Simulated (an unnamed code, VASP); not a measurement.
## CdTe: VASP beside the unnamed code

```
Cd Te
1.0
     0.04920    3.27996    3.27996
     3.27996    0.04920    3.27996
     3.32915    3.32915    0.00000
Cd Te
1 1
Direct
  0.00296 0.00296 0.99704
  0.24704 0.24704 0.25296
```

Change from the starting cell: shear_xy strain +3.0%.

Alike in both runs: task single point; functional HSE06; k mesh 4 × 4 × 4; no spin polarisation.

|  | VASP | unnamed code |
| --- | --- | --- |
| version | VASP 6.6.1 | unnamed code |
| potentials or method | VASP PAW PBE potentials, release 64 (Cd, Te) | plane waves, PAW |
| plane-wave cutoff (eV) | 520 | 420 |
| occupations | gaussian, width 0.01 eV | fixed |
| valence electrons in the cell | 18 | 36 |

|  | VASP | unnamed code | unnamed code less VASP |
| --- | --- | --- | --- |
| gap on the k mesh at the Fermi level (eV) | 1.36 | 1.44 | +0.083 |
| pressure (GPa) | 0.2 | 0.2 | +0.03 |
| traceless stress, the component that is largest in VASP (GPa) | -0.60 | -0.60 | 0.000 |
| rms of the force components (eV/Å) | 0.004 | 0.003 | -0.0002 |

Atom by atom the forces differ by 0.000 eV/Å (rms over components). VASP's potentials hold 18 valence electrons a cell and the unnamed code's 36, so a difference there can come from the potentials and not from the codes. The unnamed code's warnings: stress exchange threshold loose, stress scf threshold loose.

Spin-orbit coupling is off throughout.

Time and hardware:

|  | VASP | unnamed code |
| --- | --- | --- |
| wall time | not given | 14 s |
| run on | 1 core | 4 threads |
| processor | Intel Xeon Platinum 8259CL (Skylake/Cascade Lake) | AMD EPYC 9R45 (Zen 5) |
| launch command | `mpirun -np 1 vasp_std > vasp.out` | `dft run input.yaml --threads 4 --pin off --max-ram 4608MiB --backend cpu --events-out ev --progress --plain --runs-dir out` |

Each time is that of a single run on a shared host, so it is rough. A time includes anything else that the run computed. The unnamed code was a development build.
